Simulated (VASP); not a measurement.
Write the native input for VASP 6.6.1 that does the following.

| Item | Value |
| --- | --- |
| Task | single point |
| Functional | PBE |
| Potentials or basis | VASP PAW PBE potentials, release 64 (Si, Sn_d) |
| Cutoff | 500 eV |
| k mesh | 4 × 4 × 4 |
| Occupations | gaussian, width 0.2 eV |
| Spin | no spin polarisation |
| Dipole correction | no |
| Further INCAR settings | ALGO = Normal; EDIFF = 1e-06; NBANDS = 28 |

The structure of Si6Sn lies in POSCAR:

```
Si6Sn
1.0
    5.7544330527      0.0000000000      0.0000000000
    0.0000000000      5.7544330527      0.0000000000
    0.0000000000      0.0000000000      5.7544330527
Si Sn
6 1
Direct
    0.0000000000      0.0000000000      0.3006947796
    0.0000000000      0.0000000000      0.6993052204
    0.3006947796      0.0000000000      0.0000000000
    0.6993052204      0.0000000000      0.0000000000
    0.0000000000      0.3006947796      0.0000000000
    0.0000000000      0.6993052204      0.0000000000
    0.5000000000      0.5000000000      0.5000000000
```

The cell was generated, and may not be a known phase.

One way to write it, as run:

INCAR

```
  ALGO = Normal
  EDIFF = 1E-6
  ENCUT = 500
  GGA = PE
  GGA_COMPAT = False
  ISIF = 2
  ISMEAR = 0
  LASPH = True
  LCHARG = False
  LREAL = False
  LWAVE = False
  NBANDS = 28
  NELM = 120
  PREC = Accurate
  SIGMA = 0.2
```

KPOINTS

```
k-points
0
Gamma
  4 4 4
```

Potentials or basis: VASP PAW PBE potentials, release 64 (Si, Sn_d).

Run with:

```bash
$ cat potpaw_PBE.64/Si/POTCAR potpaw_PBE.64/Sn_d/POTCAR > POTCAR
$ mpirun -np 1 vasp_std > vasp.out
```

It gave:

```
Pressure               : 0.1 GPa
Largest force          : 0.011 eV/Å
Band gap on the k mesh : zero (bands 19 and 20 overlap by 0.97 eV)
```

Caveat: spin-orbit coupling is left out, which moves the levels of the heavy elements.

Wall time 49 s on 1 thread of Intel Xeon 8481C (shared host), peak memory 0.27 GiB.
